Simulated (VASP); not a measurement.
A run of VASP 6.6.1 is set up as follows.

INCAR

```
  ALGO = Normal
  EDIFF = 1E-6
  ENCUT = 500
  GGA_COMPAT = F
  ISIF = 2
  ISMEAR = -1
  LASPH = T
  LCHARG = T
  LELF = T
  LREAL = F
  LVHAR = T
  LWAVE = F
  NBANDS = 11
  NELM = 120
  PREC = Accurate
  SIGMA = 0.05
```

The input KPOINTS:

```
k-points
0
Gamma
  8 8 8
```

File POSCAR:

```
AlAs
1.0
    0.0000000000      2.8114034545      2.8114034545
    2.8114034545      0.0000000000      2.8114034545
    2.8114034545      2.8114034545      0.0000000000
As Al
1 1
Direct
    0.7500000000      0.7500000000      0.7500000000
    0.0000000000      0.0000000000      0.0000000000
```

Potentials or basis: VASP PAW LDA potentials, release 64 (As, Al).

Command:

```bash
$ cat potpaw_LDA.64/As/POTCAR potpaw_LDA.64/Al/POTCAR > POTCAR
$ mpirun -np 1 vasp_std > vasp.out
```

Predict the pressure.

0.6 GPa.

Estimate the band gap on the k mesh.

1.30 eV (least direct gap 2.04 eV).

A k mesh can miss the band edges. A hybrid or GW would open this gap; LDA tends to underestimate it.

The LDA single point behind this (2 atoms in its input) took 19 s of wall time on one MPI rank of Intel Xeon 8259CL. The host was shared, so the time is rough.
